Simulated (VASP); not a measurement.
# Mg3O2 (Pm-3m) in VASP: relaxation of cell and atoms with PBE

Aim: the relaxation of cell and atoms of Mg3O2 with PBE.

All numbers are computed with VASP 6.6.1; they aren't measurements. Logs are shortened: lines on timing, memory, paths and dates and some standing lists are left out, and cuts for length are marked.

**1. The cell of the first run**

Symmetry: Pm-3m, No. 221, cubic system. Conventional cell: a = 4.109 Å, b = 4.109 Å, c = 4.109 Å, α = 90.00°, β = 90.00°, γ = 90.00°. Within 2.7 Å of Mg (site symmetry 4/mmm) lie 2 O at 2.05 Å. O (site symmetry m-3m) has 12 Mg at 2.91 Å and 8 O at 3.56 Å within 3.8 Å. O (site symmetry m-3m) has 6 Mg at 2.05 Å within 2.7 Å.

The cell was generated, and may not be a known phase.

**2. Relaxation of cell and atoms, PBE**

Contents of INCAR:

```
SYSTEM = Mg3O2
PREC = Accurate
ENCUT = 600
EDIFF = 1E-7
ISMEAR = 0
SIGMA = 0.2
LREAL = .False.
LASPH = .True.
NELM = 120
ALGO = Normal
ISIF = 3
LWAVE = .False.
LCHARG = .False.
GGA = PE
IBRION = 2
NSW = 36
EDIFFG = -0.08
GGA_COMPAT = .False.
NELMIN = 4
```

Contents of KPOINTS:

```
regular mesh
0
Gamma
  4 4 4
  0 0 0
```

Contents of POSCAR:

```
Mg3O2
1.0
    4.1088679300      0.0000000000      0.0000000000
    0.0000000000      4.1088679300      0.0000000000
    0.0000000000      0.0000000000      4.1088679300
Mg O
3 2
Direct
    0.5000000000      0.0000000000      0.0000000000
    0.0000000000      0.5000000000      0.0000000000
    0.0000000000      0.0000000000      0.5000000000
    0.5000000000      0.5000000000      0.5000000000
    0.0000000000      0.0000000000      0.0000000000
```

Potentials or basis: VASP PAW PBE potentials, release 64 (Mg, O).

Run with:

```bash
cat potpaw_PBE.64/Mg/POTCAR potpaw_PBE.64/O/POTCAR > POTCAR
mpirun -np 1 vasp_std > vasp.out
```

OUTCAR:

```text
SYSTEM = Mg3O2
   PREC = Accurate
   ENCUT = 600
   EDIFF = 1E-7
   ISMEAR = 0
   LREAL = .False.
   LASPH = .True.
   NELM = 120
   ISIF = 3
   GGA = PE
   IBRION = 2
   NSW = 36
   EDIFFG = -0.08
   NELMIN = 4

 ion  position               nearest neighbor table
   1  0.500  0.000  0.000-   5 2.05   5 2.05   2 2.91   3 2.91   2 2.91   2 2.91   3 2.91   3 2.91
                             3 2.91   2 2.91
   2  0.000  0.500  0.000-   5 2.05   5 2.05   1 2.91   3 2.91   1 2.91   3 2.91   3 2.91   3 2.91
                             1 2.91   1 2.91
   3  0.000  0.000  0.500-   5 2.05   5 2.05   1 2.91   1 2.91   2 2.91   2 2.91   2 2.91   2 2.91
                             1 2.91   1 2.91
   4  0.500  0.500  0.500-
   5  0.000  0.000  0.000-   1 2.05   2 2.05   3 2.05   3 2.05   2 2.05   1 2.05

  LATTYP: Found a simple cubic cell.
 ALAT       =     4.1088679300

  Lattice vectors:

 A1 = (   4.1088679300,   0.0000000000,   0.0000000000)
 A2 = (   0.0000000000,   4.1088679300,   0.0000000000)
 A3 = (   0.0000000000,   0.0000000000,   4.1088679300)

Analysis of symmetry for initial positions (statically):
=====================================================================
 Subroutine PRICEL returns:
 Original cell was already a primitive cell.

 Routine SETGRP: Setting up the symmetry group for a
 simple cubic supercell.

 Subroutine GETGRP returns: Found 48 space group operations
 (whereof 48 operations were pure point group operations)
 out of a pool of 48 trial point group operations.

The static configuration has the point symmetry O_h .

Analysis of symmetry for dynamics (positions and initial velocities):
=====================================================================
 Subroutine PRICEL returns:
 Original cell was already a primitive cell.

 Routine SETGRP: Setting up the symmetry group for a
 simple cubic supercell.

 Subroutine GETGRP returns: Found 48 space group operations
 (whereof 48 operations were pure point group operations)
 out of a pool of 48 trial point group operations.

The dynamic configuration has the point symmetry O_h .

 Subroutine INISYM returns: Found 48 space group operations
 (whereof 48 operations are pure point group operations),
 and found     1 'primitive' translations

----------------------------------------------------------------------------------------

                                     Primitive cell

  volume of cell :      69.3692

  direct lattice vectors                    reciprocal lattice vectors
     4.108867930  0.000000000  0.000000000     0.243376039  0.000000000  0.000000000
     0.000000000  4.108867930  0.000000000     0.000000000  0.243376039  0.000000000
     0.000000000  0.000000000  4.108867930     0.000000000  0.000000000  0.243376039

  length of vectors
     4.108867930  4.108867930  4.108867930     0.243376039  0.243376039  0.243376039

  position of ions in fractional coordinates (direct lattice)
     0.500000000  0.000000000  0.000000000
     0.000000000  0.500000000  0.000000000
     0.000000000  0.000000000  0.500000000
     0.500000000  0.500000000  0.500000000
     0.000000000  0.000000000  0.000000000

  ion indices of the primitive-cell ions
   primitive index   ion index
                 1           1
                 2           2
                 3           3
                 4           4
                 5           5

----------------------------------------------------------------------------------------

 KPOINTS: regular mesh

Automatic generation of k-mesh.
[... 69 lines left out ...]
   IMIX   =      4    mixing-type and parameters
     AMIX     =   0.40;   BMIX     =  1.00
     AMIX_MAG =   1.60;   BMIX_MAG =  1.00
  volume/ion in A,a.u.               =      13.87        93.63
  Fermi-wavevector in a.u.,A,eV,Ry     =   1.044183  1.973221 14.834692  1.090319
  Thomas-Fermi vector in A             =   2.178925
   LORBIT       =      0    0 simple, 1 ext, 2 COOP (PROOUT), +10 PAW based schemes
   GGA     = PE    functional components
   LHFCALC =     F    Hartree Fock is set to
   AEXX    =    0.0000 exact exchange contribution
   IVDW    =     0    specifies the selected vdW correction
   LEPSILON=     F    determine dielectric tensor
   LRPA    =     F    only Hartree local field effects (RPA)
 conjugate gradient relaxation of ions
 non-spin polarized calculation
 Gauss-broadening in eV      SIGMA  =   0.20
  energy-cutoff  :      600.00
  volume of cell :       69.37
 maximum number of plane-waves:      2360
 NGX is ok and might be reduce to    36

--------------------------------------- Ionic step        1  -------------------------------------------

 number of electron      17.9999991 magnetization

 Free energy of the ion-electron system (eV)
  ---------------------------------------------------
  ext. energy  EPLUGINS =         0.00000000
  ---------------------------------------------------
  free energy    TOTEN  =       -19.50885931 eV

  energy without entropy =      -19.46470830  energy(sigma->0) =      -19.48678380

------------------------ aborting loop because EDIFF is reached ----------------------------------------

  FORCE on cell =-STRESS in cart. coord.  units (eV):
  Direction    XX          YY          ZZ          XY          YZ          ZX
  --------------------------------------------------------------------------------------
  -------------------------------------------------------------------------------------
  Total        1.1177977      1.1177977      1.1177977      0.0000000      0.0000000      0.0000000
  in kB       25.8170885     25.8170885     25.8170885      0.0000000      0.0000000      0.0000000
  external PRESSURE =      25.8170885 kB  Pullay stress =       0.0000000 kB

 VOLUME and BASIS-vectors are now :
 -----------------------------------------------------------------------------
  energy-cutoff  :      600.00
  volume of cell :       69.37
      direct lattice vectors                 reciprocal lattice vectors
     4.108867930  0.000000000  0.000000000     0.243376039  0.000000000  0.000000000
     0.000000000  4.108867930  0.000000000     0.000000000  0.243376039  0.000000000
     0.000000000  0.000000000  4.108867930     0.000000000  0.000000000  0.243376039

 POSITION                                       TOTAL-FORCE (eV/Angst)
 -----------------------------------------------------------------------------------
      2.05443      0.00000      0.00000         0.000000      0.000000      0.000000
      0.00000      2.05443      0.00000         0.000000      0.000000      0.000000
      0.00000      0.00000      2.05443         0.000000      0.000000      0.000000
      2.05443      2.05443      2.05443         0.000000      0.000000      0.000000
      0.00000      0.00000      0.00000         0.000000      0.000000      0.000000
 -----------------------------------------------------------------------------------
    total drift:                                0.000000      0.000000      0.000000

  FREE ENERGIE OF THE ION-ELECTRON SYSTEM (eV)
  ---------------------------------------------------
  free  energy   TOTEN  =       -19.5088593116 eV

  energy  without entropy=      -19.4647082964  energy(sigma->0) =      -19.48678380

--------------------------------------- Ionic step        2  -------------------------------------------

 number of electron      17.9999995 magnetization

 Free energy of the ion-electron system (eV)
  ---------------------------------------------------
  ext. energy  EPLUGINS =         0.00000000
  ---------------------------------------------------
  free energy    TOTEN  =       -19.52727663 eV

  energy without entropy =      -19.47941851  energy(sigma->0) =      -19.50334757

 E-fermi :   4.8713     XC(G=0):  -9.5104

 val. band max:        4.8539873620   @ k =   0.5000   0.2500   0.0000
 cond. band min:       4.9170268645   @ k =   0.5000   0.0000   0.0000
 fundamental gap:      0.0630395025
 Fermi energy:         4.8713261374

 k-point     1 :       0.0000    0.0000    0.0000
  band No.  band energies     occupation
      1     -16.6950      2.00000
      2     -13.0370      2.00000
      3      -2.5345      2.00000
      4      -2.5345      2.00000
      5      -2.5345      2.00000
      6       0.4862      2.00000
      7       1.3313      2.00000
      8       1.3313      2.00000
      9       1.3313      2.00000
     10       5.9366      0.00000
     11       5.9366      0.00000
     12       9.4786      0.00000
     13       9.4786      0.00000
[... 130 lines left out ...]
  band No.  band energies     occupation
      1     -16.4793      2.00000
      2     -12.9338      2.00000
      3      -3.0337      2.00000
      4      -3.0337      2.00000
      5      -3.0337      2.00000
      6       0.1895      2.00000
      7       0.1895      2.00000
      8       0.1895      2.00000
      9       6.6484      0.00000
     10       6.6484      0.00000
     11       6.6484      0.00000
     12       6.8272      0.00000
     13       6.8272      0.00000

------------------------ aborting loop because EDIFF is reached ----------------------------------------

  FORCE on cell =-STRESS in cart. coord.  units (eV):
  Direction    XX          YY          ZZ          XY          YZ          ZX
  --------------------------------------------------------------------------------------
  -------------------------------------------------------------------------------------
  Total        0.0412282      0.0412282      0.0412282      0.0000000      0.0000000     -0.0000000
  in kB        0.9220653      0.9220653      0.9220653      0.0000000      0.0000000     -0.0000000
  external PRESSURE =       0.9220653 kB  Pullay stress =       0.0000000 kB

 VOLUME and BASIS-vectors are now :
 -----------------------------------------------------------------------------
  energy-cutoff  :      600.00
  volume of cell :       71.64
      direct lattice vectors                 reciprocal lattice vectors
     4.153182506 -0.000000000  0.000000000     0.240779209 -0.000000000 -0.000000000
     0.000000000  4.153182506 -0.000000000     0.000000000  0.240779209 -0.000000000
     0.000000000  0.000000000  4.153182506    -0.000000000  0.000000000  0.240779209

 POSITION                                       TOTAL-FORCE (eV/Angst)
 -----------------------------------------------------------------------------------
      2.07659     -0.00000      0.00000        -0.000000     -0.000000      0.000000
      0.00000      2.07659     -0.00000        -0.000000     -0.000000      0.000000
      0.00000      0.00000      2.07659        -0.000000     -0.000000      0.000000
      2.07659      2.07659      2.07659         0.000000      0.000000      0.000000
      0.00000      0.00000      0.00000        -0.000000     -0.000000      0.000000
 -----------------------------------------------------------------------------------
    total drift:                                0.000000      0.000000      0.000000

  FREE ENERGIE OF THE ION-ELECTRON SYSTEM (eV)
  ---------------------------------------------------
  free  energy   TOTEN  =       -19.5272766282 eV

  energy  without entropy=      -19.4794185129  energy(sigma->0) =      -19.50334757

 reached required accuracy - stopping structural energy minimisation
```

Run time: 29 s. Hardware: 1 thread of Intel Xeon 8481C, shared host; peak memory 0.21 GiB.

What came out:

| Property | Result |
| --- | --- |
| Free energy | -19.5273 eV |
| Relaxed volume | 14.33 Å³/atom |
| Relaxed cell | a = 4.153 Å, b = 4.153 Å, c = 4.153 Å, α = 90.00°, β = 90.00°, γ = 90.00° |
| Space group after relaxing (to 0.1 Å) | Pm-3m (No. 221) |
| Energy gained by relaxing | 3.7 meV/atom |
| Ionic steps | 2 |
| Pressure after relaxing | 0.1 GPa |
| Band gap on the k mesh | zero (bands 9 and 10 overlap by 2.08 eV) |

The path:
```tsv
step	energy change (eV)	largest force (eV/Å)	pressure (GPa)	volume (Å³)
1	0.0000	0.0000	2.58	69.37
2	-0.0184	0.0000	0.09	71.64
```

Final structure:
```xyz
5
Lattice="4.1532 0.0000 0.0000 0.0000 4.1532 0.0000 0.0000 0.0000 4.1532" Properties=species:S:1:pos:R:3 pbc="T T T"
Mg    2.0766    0.0000    0.0000
Mg    0.0000    2.0766    0.0000
Mg    0.0000    0.0000    2.0766
O     2.0766    2.0766    2.0766
O     0.0000    0.0000    0.0000
```

Caveat: the k points lie up to 0.38 Å⁻¹ apart in the final cell, too coarse for converged energies and pressures of a metal.

The gap in the log of VASP goes by the Fermi energy; the results here count the filled bands.